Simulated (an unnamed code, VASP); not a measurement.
# Ta4H3: VASP beside the unnamed code

```xyz
7
Lattice="3.9677 0.0000 0.0000 0.0000 3.9677 0.0000 0.0000 0.0000 5.6311" Properties=species:S:1:pos:R:3 pbc="T T T"
Ta    0.0000    1.9838    1.4300
Ta    1.9838    0.0000    4.2012
Ta    0.0000    1.9838    4.2012
Ta    1.9838    0.0000    1.4300
H     1.9838    1.9838    2.8156
H     1.9838    1.9838    0.9333
H     1.9838    1.9838    4.6978
```

Alike in both runs: functional PBE; k mesh 4 × 4 × 3; occupations gaussian, width 0.2 eV; no spin polarisation.

The unnamed code relaxed the structure, and its values are those at the end. VASP's run is a single point on that final structure, the one shown.

```csv
,VASP,unnamed code
version,VASP 6.6.1,unnamed code
potentials or method,"VASP PAW PBE potentials, release 64 (Ta_pv, H)","scalar-relativistic, plane waves, PAW"
plane-wave cutoff (eV),500,420
valence electrons in the cell,47,55
```

VASP gave:

| Item | Value |
| --- | --- |
| gap on the k mesh at the Fermi level (eV) | none |
| pressure (GPa) | 0.1 |
| rms of the force components (eV/Å) | 0.020 |

**Question.** Estimate the unnamed code's values.

**Answer.** gap on the k mesh at the Fermi level (eV): none; pressure (GPa): 0.0; rms of the force components (eV/Å): 0.019.

A gap of «none» marks a metal or a gap that the smearing closes. With one functional, cell and mesh, what is left measures potentials, basis and numerics. VASP's potentials hold 47 valence electrons a cell and the unnamed code's 55, so a difference there can come from the potentials and not from the codes.

The k mesh is coarse, so the values compare programs but aren't converged. Neither program's run includes spin-orbit coupling.

How long it took:

|  | VASP | unnamed code |
| --- | --- | --- |
| wall time | not given | 17 s |
| run on | 1 core | 1 thread |
| processor | Intel Xeon 8259CL | Intel Xeon Platinum 8488C (Sapphire Rapids) |
| launch command | `mpirun -np 1 vasp_std > vasp.out` | `dft run input.yaml --threads 1 --pin off --max-ram 2560MiB --backend cpu --events-out ev --progress --plain --runs-dir out` |

Each time is that of a single run on a shared host, so it is rough. The unnamed code's time covers its whole relaxation, of 7 steps. The unnamed code was a development build. These times show the scale of the cost.
